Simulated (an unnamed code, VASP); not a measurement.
# ZnS in VASP and in the unnamed code

```
Zn S
1.0
    -3.80672    0.00000    0.00000
     0.00000    0.00000   -6.24574
     0.00000   -6.59344    0.00000
Zn S
4 4
Direct
  0.50000 0.99414 0.16681
  0.00000 0.99488 0.66652
  0.00000 0.49508 0.33348
  0.50000 0.49435 0.83319
  0.50000 0.62215 0.16821
  0.00000 0.62039 0.66512
  0.00000 0.11862 0.33488
  0.50000 0.12039 0.83179
```

Change from the starting cell: mode 23 (339.3 1/cm) frozen in, largest displacement +0.015 Å.

Alike in both runs: task single point; functional r2SCAN; k mesh 6 × 4 × 4; occupations gaussian, width 0.05 eV; no spin polarisation.

|  | VASP | unnamed code |
| --- | --- | --- |
| version | VASP 6.6.1 | unnamed code |
| potentials or method | VASP PAW PBE potentials, release 64 (Zn, S) | scalar-relativistic, plane waves, PAW |
| plane-wave cutoff (eV) | 520 | 500 |
| valence electrons in the cell | 72 | 72 |

|  | VASP | unnamed code | unnamed code less VASP |
| --- | --- | --- | --- |
| gap on the k mesh at the Fermi level (eV) | 2.78 | 2.77 | -0.009 |
| least direct gap on the mesh (eV) | 2.78 | 2.77 | -0.009 |
| pressure (GPa) | 0.1 | 0.0 | -0.08 |
| traceless stress, the component that is largest in VASP (GPa) | 0.06 | 0.00 | -0.059 |
| rms of the force components (eV/Å) | 0.078 | 0.077 | -0.0007 |

VASP's potentials were made for PBE, not for r2SCAN. Atom by atom the forces differ by 0.010 eV/Å (rms over components). The functional is the same, so the differences come from potentials, cutoffs and numerics.

Cost of the runs:

- unnamed code: 19 s of wall time on 2 threads of a virtual AMD Turin (Zen 5), started by `dft run input.yaml --threads 2 --pin off --max-ram 5120MiB --backend cpu --events-out ev --progress --plain --runs-dir out`.

Each run was timed once on a shared host, so it is rough. A run may also have computed things that aren't shown. The unnamed code was a development build.
